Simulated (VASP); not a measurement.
**CaGa2: relaxation of volume and atoms at fixed shape with LDA**

The system is CaGa2.

```
Ca Ga
1.0
     4.23886    0.00000    0.00000
    -2.11943    3.67096    0.00000
     0.00000    0.00000    4.41641
Ca Ga
1 2
Cartesian
  0.0000 0.0000 0.0000
  0.0000 2.4473 2.2082
  2.1194 1.2237 2.2082
```

```
Program                : VASP 6.6.1
Task                   : relaxation of volume and atoms at fixed shape
Functional             : LDA
Potentials or basis    : VASP PAW LDA potentials, release 64 (Ca_sv, Ga_d)
Cutoff                 : 500 eV
k mesh                 : 5 × 5 × 4
Occupations            : fermi-dirac, width 0.1 eV
Spin                   : no spin polarisation
Dipole correction      : no
Further INCAR settings : ALGO = Normal; EDIFF = 1e-07; IBRION = 2; EDIFFG = -0.01; NSW = 80; ISIF = 8
```

```json
{
  "Relaxed volume": "21.55 Å³/atom",
  "Relaxed cell": "a = 4.153 Å, b = 4.153 Å, c = 4.327 Å, α = 90.00°, β = 90.00°, γ = 120.00°",
  "Space group after relaxing (to 0.1 Å)": "P6/mmm (No. 191)",
  "Energy gained by relaxing": "14.9 meV/atom",
  "Ionic steps": "3",
  "Pressure after relaxing": "0.0 GPa",
  "Band gap on the k mesh": "zero (bands 18 and 19 overlap by 1.86 eV)"
}
```

Stress tensor (GPa, compression positive):
```
 0.75  0.00  0.00
 0.00  0.75  0.00
 0.00  0.00 -1.52
```

The path:
```csv
step,energy change (eV),largest force (eV/Å),pressure (GPa),volume (Å³)
1,0.0000,0.0000,-3.33,68.72
2,-0.0438,0.0000,0.55,64.09
3,-0.0447,0.0000,-0.01,64.64
```

Final structure:
```
CELL_PARAMETERS angstrom
4.15321 0.00000 0.00000
-2.07660 3.59679 0.00000
0.00000 0.00000 4.32717
ATOMIC_POSITIONS crystal
Ca 0.00000 0.00000 0.00000
Ga 0.33333 0.66667 0.50000
Ga 0.66667 0.33333 0.50000
```

Levels at points of the mesh, in eV from the Fermi level:
```
           k point  band 15  band 16  band 17  band 18  band 19  band 20  band 21  band 22
(0.00, 0.00, 0.00)    -9.62    -0.60     0.05     0.05     0.69     1.67     3.81     3.81
(0.00, 0.00, 0.50)    -8.90    -4.04     1.08     1.08     2.03     2.03     2.47     2.77
```

It took 46 s on 1 thread of Intel(R) Xeon(R) Processor (Emerald Rapids), with other jobs on the host, peak memory 0.17 GiB.
